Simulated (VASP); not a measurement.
Write the native input for VASP 6.6.1 that does the following.

- Task: single point
- Functional: PBE
- Potentials or basis: VASP PAW PBE potentials, release 64 (Ti_sv, O)
- Cutoff: 520 eV
- k mesh: 1 × 1 × 1
- Occupations: fermi-dirac, width 0.01 eV
- Spin: no spin polarisation
- Dipole correction: no
- Further INCAR settings: ALGO = Normal; EDIFF = 1e-06; NBANDS = 117

The structure of Ti8O17 (a cell with a defect) lies in POSCAR:

```
Ti8O17
1.0
    0.0000000000     -7.5970067500      0.0000000000
    7.5970067500      0.0000000000      0.0000000000
   -1.8992516900      1.8992516900      4.8515712600
Ti O
8 17
Direct
    0.0191662674      0.0050554918      0.0111192368
    0.3839637425      0.1171254725      0.5065640602
    0.0128727287      0.5072887329      0.0101582559
    0.3858240536      0.6205759863      0.5012710877
    0.5143404985      0.0024130387      0.0018094843
    0.8793630696      0.1146915325      0.5048863824
    0.5090117650      0.5048665024      0.0070865432
    0.8810358194      0.6287691488      0.4987504658
    0.5030931442      0.2261980430      0.9139454027
    0.1143346361      0.0769420054      0.4065980477
    0.2859276147      0.0311816338      0.0921407172
    0.3929966154      0.3965833936      0.5903736260
    0.5094797248      0.7237006793      0.9145073652
    0.1141997700      0.6287150441      0.4038310414
    0.2867314842      0.5010319919      0.0931580612
    0.3941778910      0.8970412764      0.6017870808
    0.9980391402      0.2241492579      0.9074565882
    0.6063248487      0.0739984368      0.4105775866
    0.7875704579      0.0410162158      0.1033022995
    0.8097845087      0.3984481405      0.5983440033
    0.9911499883      0.7271652492      0.9132431228
    0.6063161667      0.6334290898      0.4108005532
    0.7873125343      0.4996387874      0.1082237042
    0.9018968650      0.8944943433      0.5870027095
   -0.0006537814      0.4011449231      0.5896324438
```

The input as run:

INCAR

```
SYSTEM = Ti8O17
  PREC = Accurate
  ENCUT = 520
  EDIFF = 1E-6
  ISMEAR = -1
  SIGMA = 0.01
  LREAL = .FALSE.
  LASPH = .TRUE.
  NELM = 120
  ALGO = Normal
  ISIF = 2
  LWAVE = .FALSE.
  LCHARG = .TRUE.
  GGA = PE
  LELF = .TRUE.
  LVHAR = .TRUE.
  NBANDS = 117
  GGA_COMPAT = .FALSE.
```

KPOINTS

```
regular mesh
0
G
  1 1 1
  0 0 0
```

Potentials or basis: VASP PAW PBE potentials, release 64 (Ti_sv, O).

Command:

```sh
$ cat potpaw_PBE.64/Ti_sv/POTCAR potpaw_PBE.64/O/POTCAR > POTCAR
$ mpirun -np 1 vasp_gam > vasp.out
```

It gave:

```json
{
  "Pressure": "1.6 GPa",
  "Largest force": "0.325 eV/Å"
}
```

Caveat: the k points lie up to 1.28 Å⁻¹ apart, too coarse for converged energies, forces and pressures.

Wall time 110 s on 1 thread of Intel Xeon 8481C, on a shared host, peak memory 0.37 GiB.
